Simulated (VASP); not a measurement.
# HfTe2H in VASP: a series of runs

HfTe2H is run at these levels: PBE+D3(BJ); tasks: single point.

All numbers are computed with VASP 6.6.1; they aren't measurements. Logs are shortened: lines on timing, memory, paths and dates and some standing lists are left out, and cuts for length are marked.

## 1. The cell of the first run

The cell holds a slab with vacuum, 4 atoms: a = 3.905 Å, b = 3.905 Å, c = 20.890 Å, α = 90.00°, β = 90.00°, γ = 120.00°.

## 2. Single point, PBE+D3(BJ), collinear spin

INCAR

```
ALGO = Normal ; DIPOL = 0.5 0.5 0.338
EDIFF = 1E-6 ; ENCUT = 400
GGA = PE ; GGA_COMPAT = False
IDIPOL = 3 ; ISIF = 2
ISMEAR = 0 ; ISPIN = 2
IVDW = 12 ; LASPH = True
LCHARG = True ; LDIPOL = True
LELF = True ; LMAXMIX = 4
LORBIT = 11 ; LREAL = False
LVACPOTAV = True ; LVHAR = True
LWAVE = False ; MAGMOM = 0 0 0 1
NBANDS = 24 ; NELM = 200
NELMDL = -8 ; PREC = Accurate
SIGMA = 0.1
```

KPOINTS

```
k-points
0
Gamma
  9 9 1
```

POSCAR

```
HfTe2H
1.0
    3.9048266016      0.0000000000      0.0000000000
   -1.9524133008      3.3816790344      0.0000000000
    0.0000000000      0.0000000000     20.8899903394
Hf Te H
1 2 1
Direct
    0.0000000000      0.0000000000      0.2774053542
    0.3333333333      0.6666666667      0.3633314432
    0.6666666667      0.3333333333      0.1914792652
    0.3333333333      1.0000000000      0.5213018370
```

Potentials or basis: VASP PAW PBE potentials, release 64 (Hf_pv, Te, H).

Command:

```bash
$ cat potpaw_PBE.64/Hf_pv/POTCAR potpaw_PBE.64/Te/POTCAR potpaw_PBE.64/H/POTCAR > POTCAR
$ mpirun -np 1 vasp_std > vasp.out
```

OUTCAR:

```text
EDIFF = 1E-6
   ENCUT = 400
   GGA = PE
   ISIF = 2
   ISMEAR = 0
   ISPIN = 2
   IVDW = 12
   LASPH = True
   LORBIT = 11
   LREAL = False
   NELM = 200
   NELMDL = -8
   PREC = Accurate
 IVDW          = 12

 ion  position               nearest neighbor table
   1  0.000  0.000  0.277-   3 2.88   2 2.88   3 2.88   2 2.88   3 2.88   2 2.88
   2  0.333  0.667  0.363-   1 2.88   1 2.88   1 2.88
   3  0.667  0.333  0.191-   1 2.88   1 2.88   1 2.88
   4  0.333  0.000  0.521-

  LATTYP: Found a hexagonal cell.
 ALAT       =     3.9048266016
 C/A-ratio  =     5.3497869357

  Lattice vectors:

 A1 = (   3.9048266016,   0.0000000000,   0.0000000000)
 A2 = (  -1.9524133008,   3.3816790344,   0.0000000000)
 A3 = (   0.0000000000,   0.0000000000,  20.8899903394)

Analysis of symmetry for initial positions (statically):
=====================================================================
 Subroutine PRICEL returns:
 Original cell was already a primitive cell.

 Routine SETGRP: Setting up the symmetry group for a
 hexagonal supercell.

 Subroutine GETGRP returns: Found  1 space group operations
 (whereof  1 operations were pure point group operations)
 out of a pool of 24 trial point group operations.

The static configuration has the point symmetry C_1 .

Analysis of symmetry for dynamics (positions and initial velocities):
=====================================================================
 Subroutine PRICEL returns:
 Original cell was already a primitive cell.

 Routine SETGRP: Setting up the symmetry group for a
 hexagonal supercell.

 Subroutine GETGRP returns: Found  1 space group operations
 (whereof  1 operations were pure point group operations)
 out of a pool of 24 trial point group operations.

The dynamic configuration has the point symmetry C_1 .

Analysis of structural, dynamic, and magnetic symmetry:
=====================================================================
 Subroutine PRICEL returns:
 Original cell was already a primitive cell.

 Routine SETGRP: Setting up the symmetry group for a
 hexagonal supercell.

 Subroutine GETGRP returns: Found  1 space group operations
 (whereof  1 operations were pure point group operations)
 out of a pool of 24 trial point group operations.

The overall configuration has the point symmetry C_1 .

 Subroutine INISYM returns: Found  1 space group operations
 (whereof  1 operations are pure point group operations),
 and found     1 'primitive' translations

----------------------------------------------------------------------------------------

                                     Primitive cell

  volume of cell :     275.8496

  direct lattice vectors                    reciprocal lattice vectors
     3.904826602  0.000000000  0.000000000     0.256093318  0.147855546  0.000000000
    -1.952413301  3.381679034  0.000000000     0.000000000  0.295711092  0.000000000
     0.000000000  0.000000000 20.889990339     0.000000000  0.000000000  0.047869816

  length of vectors
     3.904826602  3.904826602 20.889990339     0.295711092  0.295711092  0.047869816

  position of ions in fractional coordinates (direct lattice)
     0.000000000  0.000000000  0.277405354
     0.333333333  0.666666667  0.363331443
     0.666666667  0.333333333  0.191479265
     0.333333333  0.000000000  0.521301837

  ion indices of the primitive-cell ions
   primitive index   ion index
                 1           1
                 2           2
                 3           3
                 4           4

----------------------------------------------------------------------------------------

 KPOINTS: k-points

Automatic generation of k-mesh.
 Grid dimensions read from file:
 generate k-points for:    9    9    1

 Generating k-lattice:

  Cartesian coordinates                     Fractional coordinates (reciprocal lattice)
     0.028454813  0.016428394  0.000000000     0.111111111  0.000000000  0.000000000
     0.000000000  0.032856788  0.000000000     0.000000000  0.111111111  0.000000000
     0.000000000  0.000000000  0.047869816     0.000000000  0.000000000  1.000000000

  Length of vectors
     0.032856788  0.032856788  0.047869816

  Shift w.r.t. Gamma in fractional coordinates (k-lattice)
     0.000000000  0.000000000  0.000000000

 Subroutine IBZKPT returns following result:
 ===========================================

 Found     41 irreducible k-points:

 Following reciprocal coordinates:
            Coordinates               Weight
  0.000000  0.000000  0.000000      1.000000
  0.111111 -0.000000  0.000000      2.000000
  0.000000  0.111111  0.000000      2.000000
 -0.111111  0.111111  0.000000      2.000000
  0.222222 -0.000000  0.000000      2.000000
  0.000000  0.222222  0.000000      2.000000
[... 16 lines left out ...]
  0.333333  0.111111  0.000000      2.000000
 -0.111111  0.444444  0.000000      2.000000
 [... further k-points ...]
   k-points           NKPTS =     41   k-points in BZ     NKDIM =     41   number of bands    NBANDS=     24
   number of dos      NEDOS =    301   number of ions     NIONS =      4
   total plane-waves  NPLWV = 109760
   dimension x,y,z NGX =    28 NGY =   28 NGZ =  140
   dimension x,y,z NGXF=    56 NGYF=   56 NGZF=  280
   ions per type =               1   2   1
   NGX,Y,Z   is equivalent  to a cutoff of  11.92, 11.92, 11.14 a.u.
   NGXF,Y,Z  is equivalent  to a cutoff of  23.84, 23.84, 22.28 a.u.
 SYSTEM =  unknown system
   PREC   = accura    normal or accurate (medium, high low for compatibility)
   ISTART =      0    job   : 0-new  1-cont  2-samecut
   ICHARG =      2    charge: 1-file 2-atom 10-const
   ISPIN  =      2    spin polarized calculation?
   LNONCOLLINEAR =      F non collinear calculations
   LSORBIT =      F    spin-orbit coupling
   LASPH  =      T    aspherical Exc in radial PAW
   ENCUT  =  400.0 eV  29.40 Ry    5.42 a.u.   6.37  6.37 34.07*2*pi/ulx,y,z
   NELM   =    200;   NELMIN=  2; NELMDL= -8     # of ELM steps
   EDIFF  = 0.1E-05   stopping-criterion for ELM
   LREAL  =      F    real-space projection
   EDIFFG = 0.1E-04   stopping-criterion for IOM
   NSW    =      0    number of steps for IOM
   IBRION =     -1    ionic relax: 0-MD 1-quasi-New 2-CG
   NFREE  =      0    steps in history (QN), initial steepest desc. (CG)
   ISIF   =      2    stress and relaxation
   ISYM   =      2    0-nonsym 1-usesym 2-fastsym
   POTIM  = 0.5000    time-step for ionic-motion
   TEBEG  =    0.0;   TEEND  =   0.0 temperature during run
   PSTRESS=    0.0 pullay stress
   NELECT =      23.0000    total number of electrons
   NUPDOWN=      -1.0000    fix difference up-down
   EMIN   =  10.00;   EMAX   =-10.00  energy-range for DOS
   EFERMI =   0.00;   METHOD = LEGACY
   ISMEAR =     0;   SIGMA  =   0.10  broadening in eV -4-tet -1-fermi 0-gaus
   EFERMI_NEDOS =   21; number of points for ismear=-14 and -15
   IALGO  =     38    algorithm
   IMIX   =      4    mixing-type and parameters
     AMIX     =   0.40;   BMIX     =  1.00
     AMIX_MAG =   1.60;   BMIX_MAG =  1.00
  volume/ion in A,a.u.               =      68.96       465.38
  Fermi-wavevector in a.u.,A,eV,Ry     =   0.715199  1.351529  6.959503  0.511509
  Thomas-Fermi vector in A             =   1.803297
   LORBIT       =     11    0 simple, 1 ext, 2 COOP (PROOUT), +10 PAW based schemes
   GGA     = PE    functional components
   LHFCALC =     F    Hartree Fock is set to
   AEXX    =    0.0000 exact exchange contribution
   IVDW    =    12    specifies the selected vdW correction
   LEPSILON=     F    determine dielectric tensor
   LRPA    =     F    only Hartree local field effects (RPA)
 spin polarized calculation
 Gauss-broadening in eV      SIGMA  =   0.10
  energy-cutoff  :      400.00
  volume of cell :      275.85
 maximum number of plane-waves:      5045
 NGX is ok and might be reduce to    28
   NGX = 13   NGY = 13   NGZ = 69

 dipolmoment           0.000000      0.000000     -0.000771 electrons x Angstroem

 number of electron      23.0000001 magnetization       0.9952648

 dipolmoment           0.000000      0.000000      0.003504 electrons x Angstroem

 Free energy of the ion-electron system (eV)
  ---------------------------------------------------
  ext. energy  EPLUGINS =         0.00000000
  ---------------------------------------------------
  free energy    TOTEN  =       -19.77441048 eV

  energy without entropy =      -19.76677998  energy(sigma->0) =      -19.77059523

 E-fermi :  -1.3407     XC(G=0):  -3.9497

 val. band max:       -1.3467497482   @ k =   0.0000   0.4444   0.0000
 cond. band min:      -1.3373670001   @ k =   0.4444  -0.0000   0.0000
 fundamental gap:      0.0093827482
 Fermi energy:        -1.3407478237

 spin component 1

 k-point     1 :       0.0000    0.0000    0.0000
  band No.  band energies     occupation
      1     -32.8083      1.00000
      2     -32.8082      1.00000
      3     -32.8035      1.00000
      4     -13.3371      1.00000
      5     -12.3544      1.00000
      6      -5.9394      1.00000
[... 613 lines left out ...]
     22       5.3659      0.00000
     23       5.6618      0.00000

 [... further k-points ...]

 spin component 2

 k-point     1 :       0.0000    0.0000    0.0000
  band No.  band energies     occupation
      1     -32.8070      1.00000
      2     -32.8063      1.00000
      3     -32.8028      1.00000
      4     -13.3337      1.00000
      5     -12.3517      1.00000
      6      -5.9000      1.00000
[... 613 lines left out ...]
     22       5.7620      0.00000
     23       5.9943      0.00000

 [... further k-points ...]

 [bands above 23 left out]

------------------------ aborting loop because EDIFF is reached ----------------------------------------

 Edisp (eV)   -0.95618

 E8    (eV) :    -0.4766

  FORCE on cell =-STRESS in cart. coord.  units (eV):
  Direction    XX          YY          ZZ          XY          YZ          ZX
  --------------------------------------------------------------------------------------
  -------------------------------------------------------------------------------------
  Total      -0.08472    -0.08302    -0.36637     0.00114     0.01495    -0.00671
  in kB      -0.49207    -0.48220    -2.12794     0.00661     0.08683    -0.03897
  external pressure =       -1.03 kB  Pullay stress =        0.00 kB

 VOLUME and BASIS-vectors are now :
 -----------------------------------------------------------------------------
  energy-cutoff  :      400.00
  volume of cell :      275.85
      direct lattice vectors                 reciprocal lattice vectors
     3.904826602  0.000000000  0.000000000     0.256093318  0.147855546  0.000000000
    -1.952413301  3.381679034  0.000000000     0.000000000  0.295711092  0.000000000
     0.000000000  0.000000000 20.889990339     0.000000000  0.000000000  0.047869816

 POSITION                                       TOTAL-FORCE (eV/Angst)
 -----------------------------------------------------------------------------------
      0.00000      0.00000      5.79500         0.000796     -0.000620      0.006630
     -0.00000      2.25445      7.58999         0.000736     -0.002904     -0.021201
      1.95241      1.12723      4.00000         0.000079     -0.000448      0.047694
      1.30161      0.00000     10.88999        -0.001610      0.003971     -0.033124
 -----------------------------------------------------------------------------------
    total drift:                               -0.000080     -0.000024     -0.000154

  FREE ENERGIE OF THE ION-ELECTRON SYSTEM (eV)
  ---------------------------------------------------
  free  energy   TOTEN  =       -20.7305939329 eV

  energy  without entropy=      -20.7229634314  energy(sigma->0) =      -20.72677868

 vacuum level on the upper side and lower side of the slab         3.448         3.400

 total charge

# of ion       s       p       d       tot
------------------------------------------
    1        0.302   6.408   1.455   8.165
    2        1.374   2.049   0.032   3.455
    3        1.374   2.050   0.032   3.456
    4        0.381   0.000   0.000   0.381
--------------------------------------------------
tot          3.431  10.507   1.519  15.457

 magnetization (x)

# of ion       s       p       d       tot
------------------------------------------
    1        0.000   0.001   0.002   0.003
    2        0.002   0.002   0.000   0.005
    3        0.000   0.003  -0.000   0.003
    4        0.379   0.000   0.000   0.379
--------------------------------------------------
tot          0.381   0.006   0.002   0.389
```

Wall time 25 min (1 thread of Intel Xeon 8259CL, shared host); peak memory 0.61 GiB.

Results:

| Item | Value |
| --- | --- |
| Free energy | -20.7306 eV |
| Largest force | 0.048 eV/Å |
| Band gap on the k mesh | zero (filled and empty bands overlap) |
| Net moment | 1.00 μB per cell |
| Site moments | Hf +0.00; Te +0.01, +0.00; H +0.38 μB |
| Valence electrons inside the program's atomic spheres | Hf 8.16; Te 3.46; H 0.38 |
| Dispersion energy per atom | -0.239 eV |

Forces on the atoms (eV/Å):
```
Hf   0.001 -0.001  0.007
Te   0.001 -0.003 -0.021
Te   0.000  0.000  0.048
H   -0.002  0.004 -0.033
```

Levels at points of the mesh, in eV from the Fermi level:
Spin up:
| k point | band 10 | band 11 | band 12 | band 13 | band 14 | band 15 |
| --- | --- | --- | --- | --- | --- | --- |
| (0.00, 0.00, 0.00) | -1.39 | 0.53 | 0.53 | 1.01 | 1.03 | 1.03 |
Spin down:
```tsv
k point	band 7	band 8	band 9	band 10	band 11	band 12	band 13	band 14	band 15	band 16
(0.00, 0.00, 0.00)	-1.89	-1.89	-1.55	0.53	0.53	0.91	1.03	1.03	2.40	4.10
```

Caveat: spin-orbit coupling is left out, which moves the levels of the heavy elements.

## 3. Single point, PBE+D3(BJ), collinear spin

INCAR

```
SYSTEM = HfTe2H
PREC = Accurate
ENCUT = 400
EDIFF = 1E-6
ISMEAR = 0
SIGMA = 0.1
LREAL = .FALSE.
LASPH = .TRUE.
NELM = 200
ALGO = Normal
ISIF = 2
LWAVE = .FALSE.
LCHARG = .TRUE.
ISPIN = 2
MAGMOM = 0 0 0 1
LORBIT = 11
LMAXMIX = 4
LDIPOL = .TRUE.
IDIPOL = 3
DIPOL = 0.5 0.5 0.338
GGA = PE
IVDW = 12
LELF = .TRUE.
LVHAR = .TRUE.
LVACPOTAV = .TRUE.
NBANDS = 24
GGA_COMPAT = .FALSE.
NELMDL = -8
```

KPOINTS

```
regular mesh
0
G
  9 9 1
  0 0 0
```

POSCAR, as its differences from that of step 2:

```diff
@@ -11,2 +11,2 @@
     0.6666666667      0.3333333333      0.1914792652
-    0.3333333333      1.0000000000      0.5213018370
+    0.3333333333      0.8333333333      0.5213018370
```

Potentials or basis: VASP PAW PBE potentials, release 64 (Hf_pv, Te, H).

Command:

```bash
$ cat potpaw_PBE.64/Hf_pv/POTCAR potpaw_PBE.64/Te/POTCAR potpaw_PBE.64/H/POTCAR > POTCAR
$ mpirun -np 1 vasp_std > vasp.out
```

It took 26 min on 1 thread of Intel Xeon 8259CL, shared host; peak memory 0.61 GiB.

Results (log left out):

* Free energy: -20.7282 eV
* Largest force: 0.049 eV/Å
* Band gap on the k mesh: zero (filled and empty bands overlap)
* Net moment: 0.99 μB per cell
* Site moments: Hf +0.00; Te +0.01, +0.00; H +0.38 μB
* Valence electrons inside the program's atomic spheres: Hf 8.16; Te 3.46; H 0.38
* Dispersion energy per atom: -0.239 eV

Forces in eV/Å, atoms in the order of the input:
```
Hf   0.001 -0.001  0.008
Te   0.000 -0.001 -0.027
Te   0.000  0.000  0.049
H   -0.001  0.002 -0.029
```

Levels at points of the mesh, in eV from the Fermi level:
Spin up:
```
           k point  band 10  band 11  band 12  band 13  band 14  band 15
(0.00, 0.00, 0.00)    -1.37     0.52     0.52     1.02     1.03     1.03
```
Spin down:
```tsv
k point	band 7	band 8	band 9	band 10	band 11	band 12	band 13	band 14	band 15	band 16
(0.00, 0.00, 0.00)	-1.89	-1.89	-1.56	0.53	0.53	0.89	1.02	1.03	2.22	4.10
```

Caveat: spin-orbit coupling is left out, which moves the levels of the heavy elements.
